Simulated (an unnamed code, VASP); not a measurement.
## HgTe in VASP and in the unnamed code

```xyz
6
Lattice="4.6554 0.0000 0.0000 -2.3277 4.0317 0.0000 0.0000 0.0000 10.4232" Properties=species:S:1:pos:R:3 pbc="T T T"
Hg    0.7359    1.2746    0.0000
Hg   -1.5918    2.7571    6.9488
Hg    3.1837    0.0000    3.4744
Te    1.1303    1.9577    5.2116
Te   -1.1974    2.0740    1.7372
Te    2.3949    0.0000    8.6860
```

Alike in both runs: task single point; functional PBEsol; k mesh 6 × 6 × 4; occupations gaussian, width 0.02 eV; no spin polarisation.

|  | VASP | unnamed code |
| --- | --- | --- |
| version | VASP 6.6.1 | unnamed code |
| potentials or method | VASP PAW PBE potentials, release 64 (Hg, Te), cutoff 520 eV | scalar-relativistic, plane waves, PAW |
| valence electrons in the cell | 54 | 108 |

The unnamed code gave:

```
gap on the k mesh at the Fermi level (eV)                     : 0.61
least direct gap on the mesh (eV)                             : 0.78
pressure (GPa)                                                : -1.7
traceless stress, the component that is largest in VASP (GPa) : -0.23
rms of the force components (eV/Å)                            : 0.014
```

**Question.** What did VASP give for the same quantities?

**Answer.** gap on the k mesh at the Fermi level (eV): 0.59; least direct gap on the mesh (eV): 0.77; pressure (GPa): -1.6; traceless stress, the component that is largest in VASP (GPa): -0.21; rms of the force components (eV/Å): 0.020.

VASP's potentials were made for PBE, not for PBEsol. Atom by atom the forces differ by 0.018 eV/Å (rms over components). With one functional, cell and mesh, what is left measures potentials, basis and numerics. VASP's potentials hold 54 valence electrons a cell and the unnamed code's 108, so a difference there can come from the potentials and not from the codes.

Neither program's run includes spin-orbit coupling.

Run times:

|  | VASP | unnamed code |
| --- | --- | --- |
| wall time | not given | 54 s |
| run on | 1 core | 1 thread |
| processor | AMD EPYC 7571 | Arm Neoverse V1 |
| launch command | `mpirun -np 1 vasp_std > vasp.out` | `dft run input.yaml --threads 1 --pin off --max-ram 2560MiB --backend cpu --events-out ev --progress --plain --runs-dir out` |

Each time is that of a single run on a shared host, so it is rough. A time includes anything else that the run computed. The unnamed code was a development build. These times show the scale of the cost.
